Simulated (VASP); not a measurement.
## TaO3: single point with PBE+D3(BJ)

System: TaO3, a slab with vacuum.

```
Ta O
1.0
     3.02906    0.00000    0.00000
    -1.51453    2.62325    0.00000
     0.00000    0.00000   19.25359
Ta O
1 3
Direct
  0.00000 0.00000 0.26628
  0.33333 0.66667 0.32480
  0.66667 0.33333 0.20775
  0.77778 0.22222 0.48425
```

- Program: VASP 6.6.1
- Task: single point
- Functional: PBE
- Dispersion: D3(BJ)
- Potentials or basis: VASP PAW PBE potentials, release 64 (Ta_pv, O)
- Cutoff: 520 eV
- k mesh: 9 × 9 × 1
- Occupations: gaussian, width 0.1 eV
- Spin: collinear spin
- Starting moments: [0.0, 0.0, 0.0, 2.0] μB
- Dipole correction: yes
- Further INCAR settings: ALGO = Normal; EDIFF = 1e-06; NBANDS = 26; NELMDL = -8

The largest force is 0.335 eV/Å, the net moment is 1.93 μB per cell and the site moments are Ta -0.02; O +0.00, -0.00, +1.57 μB. The valence electrons inside the program's atomic spheres are Ta 8.82; O 5.02, 5.03, 4.54. The dispersion energy per atom is -0.120 eV.

Forces in eV/Å, atoms in the order of the input:
```
Ta   0.003 -0.002  0.335
O   -0.001  0.001 -0.210
O   -0.002  0.001 -0.066
O    0.000  0.000 -0.059
```

Levels at points of the mesh, in eV from the Fermi level:
Spin up:
| k point | band 13 | band 14 | band 15 | band 16 | band 17 | band 18 |
| --- | --- | --- | --- | --- | --- | --- |
| (0.00, 0.00, 0.00) | -3.80 | -2.05 | -2.02 | 0.18 | 0.19 | 1.69 |
Spin down:
```csv
k point,band 11,band 12,band 13,band 14,band 15,band 16,band 17,band 18
"(0.00, 0.00, 0.00)",-3.97,-3.97,-0.11,0.16,0.16,0.88,0.89,1.69
```

Run time: 11 min on 1 thread of Oxide Virtual Turin-like Processor (shared host), peak memory 0.39 GiB.

Caveat: spin-orbit coupling is left out, which moves the levels of the heavy elements.
